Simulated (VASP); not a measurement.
# Fe (P6_3/mmc) in VASP: further runs

Runs on Fe. Level: PBEsol. Tasks: relaxation of cell and atoms.

Everything below comes from runs of VASP 6.6.1. Logs are shortened: lines on timing, memory, paths and dates and some standing lists are left out, and cuts for length are marked.

## (1) The cell of the first run

Symmetry: P6_3/mmc, No. 194, hexagonal system. Conventional cell: a = 2.400 Å, b = 2.400 Å, c = 3.798 Å, α = 90.00°, β = 90.00°, γ = 120.00°. Fe (site symmetry -6m2) has 12 Fe at 2.35 to 2.40 Å within 3.1 Å.

This isn't the form of Fe at room conditions, which is bcc.

## (2) Relaxation of cell and atoms, PBEsol, target pressure 12.5 GPa, at which the enthalpy is minimised

Contents of INCAR:

```
SYSTEM = Fe
PREC = Accurate
ENCUT = 600
EDIFF = 1E-7
ISMEAR = 0
SIGMA = 0.1
LREAL = .False.
LASPH = .True.
NELM = 120
ALGO = Normal
ISIF = 3
LWAVE = .False.
LCHARG = .False.
GGA = PS
IBRION = 2
NSW = 70
EDIFFG = -0.004
PSTRESS = 125.0
GGA_COMPAT = .False.
NELMIN = 4
```

Contents of KPOINTS:

```
Automatic mesh
0
Gamma
  27 27 16
  0 0 0
```

Contents of POSCAR:

```
Fe
1.0
    2.3996767299      0.0000000000      0.0000000000
   -1.1998383650      2.0781810090      0.0000000000
    0.0000000000      0.0000000000      3.7978921407
Fe
2
Direct
    0.3333333333      0.6666666667      0.2500000000
    0.6666666667      0.3333333333      0.7500000000
```

Potentials or basis: VASP PAW PBE potentials, release 64 (Fe).

Command:

```bash
$ cat potpaw_PBE.64/Fe/POTCAR > POTCAR
$ mpirun -np 1 vasp_std > vasp.out
```

OUTCAR:

```text
SYSTEM = Fe
   PREC = Accurate
   ENCUT = 600
   EDIFF = 1E-7
   ISMEAR = 0
   LREAL = .False.
   LASPH = .True.
   NELM = 120
   ISIF = 3
   GGA = PS
   IBRION = 2
   NSW = 70
   EDIFFG = -0.004
   PSTRESS = 125.0
   NELMIN = 4

 ion  position               nearest neighbor table
   1  0.333  0.667  0.250-   2 2.35   2 2.35   2 2.35   2 2.35   2 2.35   2 2.35
   2  0.667  0.333  0.750-   1 2.35   1 2.35   1 2.35   1 2.35   1 2.35   1 2.35

  LATTYP: Found a hexagonal cell.
 ALAT       =     2.3996767299
 C/A-ratio  =     1.5826682375

  Lattice vectors:

 A1 = (   2.3996767299,   0.0000000000,   0.0000000000)
 A2 = (  -1.1998383650,   2.0781810090,   0.0000000000)
 A3 = (   0.0000000000,   0.0000000000,   3.7978921407)

Analysis of symmetry for initial positions (statically):
=====================================================================
 Subroutine PRICEL returns:
 Original cell was already a primitive cell.

 Routine SETGRP: Setting up the symmetry group for a
 hexagonal supercell.

 Subroutine GETGRP returns: Found 24 space group operations
 (whereof 12 operations were pure point group operations)
 out of a pool of 24 trial point group operations.

The static configuration has the point symmetry D_3d.
 The point group associated with its full space group is D_6h.

Analysis of symmetry for dynamics (positions and initial velocities):
=====================================================================
 Subroutine PRICEL returns:
 Original cell was already a primitive cell.

 Routine SETGRP: Setting up the symmetry group for a
 hexagonal supercell.

 Subroutine GETGRP returns: Found 24 space group operations
 (whereof 12 operations were pure point group operations)
 out of a pool of 24 trial point group operations.

The dynamic configuration has the point symmetry D_3d.
 The point group associated with its full space group is D_6h.

 Subroutine INISYM returns: Found 24 space group operations
 (whereof 12 operations are pure point group operations),
 and found     1 'primitive' translations

----------------------------------------------------------------------------------------

                                     Primitive cell

  volume of cell :      18.9399

  direct lattice vectors                    reciprocal lattice vectors
     2.399676730  0.000000000  0.000000000     0.416722798  0.240595019  0.000000000
    -1.199838365  2.078181009  0.000000000     0.000000000  0.481190039  0.000000000
[... 105 lines left out ...]
     AMIX_MAG =   1.60;   BMIX_MAG =  1.00
  volume/ion in A,a.u.               =       9.47        63.91
  Fermi-wavevector in a.u.,A,eV,Ry     =   1.547588  2.924517 32.586326  2.395027
  Thomas-Fermi vector in A             =   2.652660
   LORBIT       =      0    0 simple, 1 ext, 2 COOP (PROOUT), +10 PAW based schemes
   GGA     = PS    functional components
   LHFCALC =     F    Hartree Fock is set to
   AEXX    =    0.0000 exact exchange contribution
   IVDW    =     0    specifies the selected vdW correction
   LEPSILON=     F    determine dielectric tensor
   LRPA    =     F    only Hartree local field effects (RPA)
 conjugate gradient relaxation of ions
 non-spin polarized calculation
 Gauss-broadening in eV      SIGMA  =   0.10
  energy-cutoff  :      600.00
  volume of cell :       18.94
 maximum number of plane-waves:       652
 NGX is ok and might be reduce to    20

--------------------------------------- Ionic step        1  -------------------------------------------

 number of electron      15.9999996 magnetization

 Free energy of the ion-electron system (eV)
  ---------------------------------------------------
  ext. energy  EPLUGINS =         0.00000000
  ---------------------------------------------------
  free energy    TOTEN  =       -17.85287809 eV

  energy without entropy =      -17.84137345  energy(sigma->0) =      -17.84712577

------------------------ aborting loop because EDIFF is reached ----------------------------------------

  FORCE on cell =-STRESS in cart. coord.  units (eV):
  Direction    XX          YY          ZZ          XY          YZ          ZX
  --------------------------------------------------------------------------------------
  -------------------------------------------------------------------------------------
  Total        1.4110360      1.4110360      1.3831291     -0.0000000      0.0000000      0.0000000
  in kB      119.3630614    119.3630614    117.0023410     -0.0000000      0.0000000      0.0000000
  external PRESSURE =      -6.4238454 kB  Pullay stress =     125.0000000 kB
[... 63 lines left out ...]
--------------------------------------- Ionic step        3  -------------------------------------------

 number of electron      15.9999997 magnetization

 Free energy of the ion-electron system (eV)
  ---------------------------------------------------
  ext. energy  EPLUGINS =         0.00000000
  ---------------------------------------------------
  free energy    TOTEN  =       -17.85032569 eV

  energy without entropy =      -17.83885370  energy(sigma->0) =      -17.84458969

 E-fermi :   7.6283     XC(G=0): -14.3978

 val. band max:        7.6272159506   @ k =   0.2593  -0.0000   0.2500
 cond. band min:       7.6286960943   @ k =   0.2593   0.2222   0.2500
 fundamental gap:      0.0014801438
 Fermi energy:         7.6282769880

 k-point     1 :       0.0000    0.0000    0.0000
  band No.  band energies     occupation
      1      -1.7717      2.00000
      2       2.1943      2.00000
      3       5.7700      2.00000
      4       5.7700      2.00000
      5       5.9104      2.00000
      6       6.2951      2.00000
      7       6.2951      2.00000
      8       6.6882      2.00000
      9       6.6882      2.00000
     10       8.1583      0.00000
     11       8.4245      0.00000
     12       8.4245      0.00000
[... 331 lines left out ...]
 k-point    24 :       0.3704    0.0370    0.0000
  band No.  band energies     occupation
      1       2.2699      2.00000
      2       2.9284      2.00000
      3       3.2648      2.00000
      4       4.9368      2.00000
      5       5.5396      2.00000
      6       6.0315      2.00000
      7       6.2359      2.00000
      8       8.2180      0.00000
      9       8.3389      0.00000
     10       8.8044      0.00000
     11       9.0071      0.00000
     12      15.4880      0.00000

 [... further k-points ...]

------------------------ aborting loop because EDIFF is reached ----------------------------------------

  FORCE on cell =-STRESS in cart. coord.  units (eV):
  Direction    XX          YY          ZZ          XY          YZ          ZX
  --------------------------------------------------------------------------------------
  -------------------------------------------------------------------------------------
  Total        1.4817869      1.4817869      1.4704126     -0.0000000      0.0000000      0.0000000
  in kB      125.5710514    125.5710514    124.6071548     -0.0000000      0.0000000      0.0000000
  external PRESSURE =       0.2497525 kB  Pullay stress =     125.0000000 kB
[... 21 lines left out ...]
  energy  without entropy=      -17.8388537010  energy(sigma->0) =      -17.84458969

  enthalpy is  TOTEN    =       -16.3752773997 eV   P V=        1.4750482884

 reached required accuracy - stopping structural energy minimisation
```

OSZICAR:

```text
N       E                     dE             d eps       ncg     rms          rms(c)
DAV:   1     0.905027924664E+02    0.90503E+02   -0.81943E+03 16304   0.203E+03
DAV:   2    -0.175013867912E+02   -0.10800E+03   -0.99252E+02 16540   0.317E+02
[... 23 lines left out ...]
DAV:   1    -0.178522203145E+02   -0.76953E-02   -0.44252E-02 16200   0.432E+00    0.370E-01
DAV:   2    -0.178505058792E+02    0.17144E-02   -0.10584E-02 16316   0.212E+00    0.670E-02
DAV:   3    -0.178503629581E+02    0.14292E-03   -0.52575E-04 16336   0.491E-01    0.406E-02
DAV:   4    -0.178503245973E+02    0.38361E-04   -0.26836E-05 18584   0.675E-02    0.431E-03
DAV:   5    -0.178503252156E+02   -0.61825E-06   -0.11685E-06 16472   0.160E-02    0.199E-03
DAV:   6    -0.178503255889E+02   -0.37329E-06   -0.10362E-07  8200   0.586E-03    0.662E-04
DAV:   7    -0.178503256882E+02   -0.99282E-07   -0.10792E-08  8124   0.161E-03
   3 F= -.16375277E+02 E0= -.16369541E+02  d E =-.717353E-04
```

It took 4.1 min on 1 thread of Oxide Virtual Turin-like, shared host; peak memory 0.26 GiB.

Results:

```yaml
Free_energy: -17.8503 eV
Relaxed_volume: 9.45 Å³/atom
Relaxed_cell: a = 2.398 Å, b = 2.398 Å, c = 3.795 Å, α = 90.00°, β = 90.00°, γ = 120.00°
Space_group_after_relaxing_to_0.1_Å: P6_3/mmc (No. 194)
Energy_change_on_relaxing_the_run_minimises_the_enthalpy: +1.3 meV/atom
Ionic_steps: 3
Pressure_after_relaxing: 12.5 GPa
Band_gap_on_the_k_mesh: zero (bands 8 and 9 overlap by 2.16 eV)
```

Stress tensor (GPa, compression positive):
```
12.56  0.00  0.00
 0.00 12.56  0.00
 0.00  0.00 12.46
```

Step by step:
| step | energy change (eV) | largest force (eV/Å) | pressure (GPa) | volume (Å³) |
| --- | --- | --- | --- | --- |
| 1 | 0.0000 | 0.0000 | 11.86 | 18.94 |
| 2 | 0.0084 | 0.0000 | 13.95 | 18.84 |
| 3 | 0.0026 | 0.0000 | 12.52 | 18.91 |

Final structure:
```cif
data_structure
_symmetry_space_group_name_H-M 'P 1'
_symmetry_Int_Tables_number 1
_cell_length_a 2.3984
_cell_length_b 2.3984
_cell_length_c 3.7951
_cell_angle_alpha 90.000
_cell_angle_beta 90.000
_cell_angle_gamma 120.000
_cell_volume 18.91
loop_
_atom_site_label
_atom_site_type_symbol
_atom_site_fract_x
_atom_site_fract_y
_atom_site_fract_z
_atom_site_occupancy
Fe1 Fe 0.33333 0.66667 0.25000 1
Fe2 Fe 0.66667 0.33333 0.75000 1
```

Levels at points of the mesh, in eV from the Fermi level:
```tsv
k point	band 6	band 7	band 8	band 9	band 10	band 11
(0.00, 0.00, 0.00)	-1.33	-1.33	-0.94	-0.94	0.53	0.80
(0.00, 0.00, 0.50)	-1.99	-1.99	-1.99	0.36	0.36	0.36
```

Caveat: the cell is relaxed towards a set pressure, so the run minimises the enthalpy, not the energy; the PAW data sets were made with another functional, which shifts forces and pressure a little; the run has no spin polarisation.

## (3) Relaxation of cell and atoms, PBEsol, target pressure 7.5 GPa, at which the enthalpy is minimised

Contents of INCAR:

```
SYSTEM = Fe
  ALGO = Normal
  EDIFF = 1E-7
  EDIFFG = -0.004
  ENCUT = 600
  GGA = PS
  GGA_COMPAT = .False.
  IBRION = 2
  ISIF = 3
  ISMEAR = 0
  LASPH = .True.
  LCHARG = .False.
  LREAL = .False.
  LWAVE = .False.
  NELM = 120
  NELMIN = 4
  NSW = 70
  PREC = Accurate
  PSTRESS = 75.0
  SIGMA = 0.1
```

Contents of KPOINTS:

```
k-points
0
Gamma
  27 27 16
  0 0 0
```

POSCAR is that of step 2.

Potentials or basis: VASP PAW PBE potentials, release 64 (Fe).

Command:

```bash
$ cat potpaw_PBE.64/Fe/POTCAR > POTCAR
$ mpirun -np 1 vasp_std > vasp.out
```

OUTCAR:

```text
SYSTEM = Fe
   EDIFF = 1E-7
   EDIFFG = -0.004
   ENCUT = 600
   GGA = PS
   IBRION = 2
   ISIF = 3
   ISMEAR = 0
   LASPH = .True.
   LREAL = .False.
   NELM = 120
   NELMIN = 4
   NSW = 70
   PREC = Accurate
   PSTRESS = 75.0

 ion  position               nearest neighbor table
   1  0.333  0.667  0.250-   2 2.35   2 2.35   2 2.35   2 2.35   2 2.35   2 2.35
   2  0.667  0.333  0.750-   1 2.35   1 2.35   1 2.35   1 2.35   1 2.35   1 2.35

  LATTYP: Found a hexagonal cell.
 ALAT       =     2.3996767299
 C/A-ratio  =     1.5826682375

  Lattice vectors:

 A1 = (   2.3996767299,   0.0000000000,   0.0000000000)
 A2 = (  -1.1998383650,   2.0781810090,   0.0000000000)
 A3 = (   0.0000000000,   0.0000000000,   3.7978921407)

Analysis of symmetry for initial positions (statically):
=====================================================================
 Subroutine PRICEL returns:
 Original cell was already a primitive cell.
[... 424 lines left out ...]
      4       5.6428      2.00000
      5       5.7834      2.00000
      6       6.1576      2.00000
      7       6.1576      2.00000
      8       6.5396      2.00000
      9       6.5396      2.00000
     10       7.9930      0.00000
     11       8.2450      0.00000
     12       8.2450      0.00000
[... 331 lines left out ...]
 k-point    24 :       0.3704    0.0370    0.0000
  band No.  band energies     occupation
      1       2.1728      2.00000
      2       2.8490      2.00000
      3       3.1836      2.00000
      4       4.8110      2.00000
      5       5.4143      2.00000
      6       5.8978      2.00000
      7       6.0992      2.00000
      8       8.0405      0.00000
      9       8.1596      0.00000
     10       8.6174      0.00000
     11       8.8146      0.00000
     12      15.2188      0.00000

 [... further k-points ...]

------------------------ aborting loop because EDIFF is reached ----------------------------------------

  FORCE on cell =-STRESS in cart. coord.  units (eV):
  Direction    XX          YY          ZZ          XY          YZ          ZX
  --------------------------------------------------------------------------------------
  -------------------------------------------------------------------------------------
  Total        0.9042496      0.9042496      0.9037132     -0.0000000      0.0000000      0.0000000
  in kB       75.6039404     75.6039404     75.5590898     -0.0000000      0.0000000      0.0000000
  external PRESSURE =       0.5889902 kB  Pullay stress =      75.0000000 kB
[... 21 lines left out ...]
  energy  without entropy=      -17.8546196957  energy(sigma->0) =      -17.86046993

  enthalpy is  TOTEN    =       -16.9692938729 eV   P V=        0.8970262829

 reached required accuracy - stopping structural energy minimisation
```

OSZICAR:

```text
N       E                     dE             d eps       ncg     rms          rms(c)
DAV:   1     0.905027924664E+02    0.90503E+02   -0.81943E+03 16304   0.203E+03
DAV:   2    -0.175013867912E+02   -0.10800E+03   -0.99252E+02 16540   0.317E+02
[... 49 lines left out ...]
DAV:   4    -0.178663203620E+02   -0.89995E-08   -0.39529E-08  8112   0.384E-03
   6 F= -.16969294E+02 E0= -.16963444E+02  d E =-.553556E-05
       N       E                     dE             d eps       ncg     rms          rms(c)
DAV:   1    -0.178663201892E+02    0.16377E-06   -0.13626E-06 16420   0.122E-02    0.124E-03
DAV:   2    -0.178663201586E+02    0.30572E-07   -0.13809E-08  8100   0.266E-03    0.553E-04
DAV:   3    -0.178663201532E+02    0.54495E-08   -0.17576E-08  8100   0.119E-03    0.895E-05
DAV:   4    -0.178663201557E+02   -0.25468E-08   -0.11763E-09  8100   0.688E-04
   7 F= -.16969294E+02 E0= -.16963444E+02  d E =-.552719E-05
```

CONTCAR:

```text
Fe
   1.00000000000000
     2.4096219470719533   -0.0000000000014756    0.0000000000000000
    -1.2048109735874617    2.0867938197198046    0.0000000000000000
    -0.0000000000000000    0.0000000000000000    3.8108866821496665
  Fe
     2
Direct
     0.3333333332999970    0.6666666667000030    0.2500000000000000
     0.6666666667000030    0.3333333332999970    0.7500000000000000

  0.00000000E+00  0.00000000E+00  0.00000000E+00
  0.00000000E+00  0.00000000E+00  0.00000000E+00
```

It took 8.1 min on 1 thread of Oxide Virtual Turin-like, shared host; peak memory 0.26 GiB.

Results:

* Free energy: -17.8663 eV
* Relaxed volume: 9.58 Å³/atom
* Relaxed cell: a = 2.410 Å, b = 2.410 Å, c = 3.811 Å, α = 90.00°, β = 90.00°, γ = 120.00°
* Space group after relaxing (to 0.1 Å): P6_3/mmc (No. 194)
* Energy change on relaxing (the run minimises the enthalpy): -6.7 meV/atom
* Ionic steps: 7
* Pressure after relaxing: 7.6 GPa
* Band gap on the k mesh: zero (bands 8 and 9 overlap by 2.11 eV)

Step by step:
| step | energy change (eV) | largest force (eV/Å) | pressure (GPa) | volume (Å³) |
| --- | --- | --- | --- | --- |
| 1 | 0.0000 | 0.0000 | 11.86 | 18.94 |
| 2 | -0.0231 | 0.0000 | -1.03 | 19.65 |
| 3 | -0.0136 | 0.0000 | 7.47 | 19.17 |
| 4 | -0.0134 | 0.0000 | 7.54 | 19.16 |
| 5 | -0.0134 | 0.0000 | 7.56 | 19.16 |
| 6 | -0.0134 | 0.0000 | 7.56 | 19.16 |
| 7 | -0.0134 | 0.0000 | 7.56 | 19.16 |

Final structure:
```
CELL_PARAMETERS angstrom
2.40962 0.00000 0.00000
-1.20481 2.08679 0.00000
0.00000 0.00000 3.81089
ATOMIC_POSITIONS crystal
Fe 0.33333 0.66667 0.25000
Fe 0.66667 0.33333 0.75000
```

Caveat: the cell is relaxed towards a set pressure, so the run minimises the enthalpy, not the energy; the PAW data sets were made with another functional, which shifts forces and pressure a little; the run has no spin polarisation. Spin polarisation is off, so any magnetic state and its effect on volume and gap are missing.

## (4) Relaxation of cell and atoms, PBEsol, target pressure 18.75 GPa, at which the enthalpy is minimised

Contents of INCAR:

```
SYSTEM = Fe
ALGO = Normal
EDIFF = 1E-7
EDIFFG = -0.004
ENCUT = 600
GGA = PS
GGA_COMPAT = .FALSE.
IBRION = 2
ISIF = 3
ISMEAR = 0
LASPH = .TRUE.
LCHARG = .FALSE.
LREAL = .FALSE.
LWAVE = .FALSE.
NELM = 120
NELMIN = 4
NSW = 70
PREC = Accurate
PSTRESS = 187.5
SIGMA = 0.1
```

Contents of KPOINTS:

```
k-points
0
G
  27 27 16
  0 0 0
```

POSCAR is that of step 3.

Command:

```bash
$ cat potpaw_PBE.64/Fe/POTCAR > POTCAR
$ mpirun -np 1 vasp_std > vasp.out
```

Wall time 9.1 min (1 thread of Oxide Virtual Turin-like, shared host); peak memory 0.26 GiB.

It converged, with:

```
Free energy                                                : -17.8215 eV
Relaxed volume                                             : 9.31 Å³/atom
Relaxed cell                                               : a = 2.386 Å, b = 2.386 Å, c = 3.775 Å, α = 90.00°, β = 90.00°, γ = 120.00°
Space group after relaxing (to 0.1 Å)                      : P6_3/mmc (No. 194)
Energy change on relaxing (the run minimises the enthalpy) : +15.7 meV/atom
Ionic steps                                                : 6
Pressure after relaxing                                    : 18.7 GPa
Band gap on the k mesh                                     : zero (bands 8 and 9 overlap by 2.21 eV)
```

Step by step:
| step | energy change (eV) | largest force (eV/Å) | pressure (GPa) | volume (Å³) |
| --- | --- | --- | --- | --- |
| 1 | 0.0000 | 0.0000 | 11.86 | 18.94 |
| 2 | 0.1640 | 0.0000 | 37.53 | 17.85 |
| 3 | 0.0309 | 0.0000 | 18.64 | 18.61 |
| 4 | 0.0316 | 0.0000 | 18.80 | 18.61 |
| 5 | 0.0308 | 0.0000 | 18.64 | 18.61 |
| 6 | 0.0314 | 0.0000 | 18.75 | 18.61 |

Final structure:
```cif
data_structure
_symmetry_space_group_name_H-M 'P 1'
_symmetry_Int_Tables_number 1
_cell_length_a 2.3858
_cell_length_b 2.3858
_cell_length_c 3.7754
_cell_angle_alpha 90.000
_cell_angle_beta 90.000
_cell_angle_gamma 120.000
_cell_volume 18.61
loop_
_atom_site_label
_atom_site_type_symbol
_atom_site_fract_x
_atom_site_fract_y
_atom_site_fract_z
_atom_site_occupancy
Fe1 Fe 0.33333 0.66667 0.25000 1
Fe2 Fe 0.66667 0.33333 0.75000 1
```

Levels at points of the mesh, in eV from the Fermi level:
| k point | band 5 | band 6 | band 7 | band 8 | band 9 | band 10 | band 11 | band 12 |
| --- | --- | --- | --- | --- | --- | --- | --- | --- |
| (0.00, 0.00, 0.00) | -1.76 | -1.37 | -1.37 | -0.96 | -0.96 | 0.54 | 0.81 | 0.81 |
| (0.00, 0.00, 0.50) | -2.03 | -2.03 | -2.03 | -2.03 | 0.37 | 0.37 | 0.37 | 0.37 |

Caveat: the cell is relaxed towards a set pressure, so the run minimises the enthalpy, not the energy; the PAW data sets were made with another functional, which shifts forces and pressure a little; the run has no spin polarisation. Spin polarisation is off, so any magnetic state and its effect on volume and gap are missing.

## (5) Overview

```tsv
cell	gap on the mesh (eV)	pressure (GPa)
relaxed to 12.5 GPa	none	12.5
relaxed to 7.5 GPa	none	7.6
relaxed to 18.75 GPa	none	18.7
```

Alike in all rows: task relaxation of cell and atoms; level PBEsol; potentials or basis VASP PAW PBE potentials, release 64 (Fe); no spin polarisation; k mesh 27 × 27 × 16; cutoff (eV) 600; smearing gaussian 0.1 eV.

Caveats: the cell is relaxed towards a set pressure, so the run minimises the enthalpy, not the energy; the PAW data sets were made with another functional, which shifts forces and pressure a little; the run has no spin polarisation.

Total energies depend on the potentials used, so only differences within one code and one set of settings carry meaning.
